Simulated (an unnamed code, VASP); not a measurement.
**Cs in VASP and in the unnamed code**

```xyz
4
Lattice="4.9971 0.0000 0.0000 -2.4985 4.3276 0.0000 0.0000 0.0000 16.3752" Properties=species:S:1:pos:R:3 pbc="T T T"
Cs   -2.4985    4.3276    0.0000
Cs   -2.4985    4.3276    8.1876
Cs    0.0000    2.8851    4.0938
Cs    2.4985    1.4425   12.2814
```

Alike in both runs: task single point; functional LDA; k mesh 8 × 8 × 3; occupations fermi-dirac, width 0.1 eV; no spin polarisation.

|  | VASP | unnamed code |
| --- | --- | --- |
| version | VASP 6.6.1 | unnamed code |
| potentials or method | VASP PAW LDA potentials, release 64 (Cs_sv), cutoff 520 eV | plane waves (420 eV) with PAW, scalar-relativistic |
| valence electrons in the cell | 36 | 36 |

```csv
,VASP,unnamed code,unnamed code less VASP
pressure (GPa),0.2,0.2,+0.01
```

LDA's correlation is that of Perdew and Zunger in VASP and of Perdew and Wang (1992) in the unnamed code.

Neither program's run includes spin-orbit coupling.
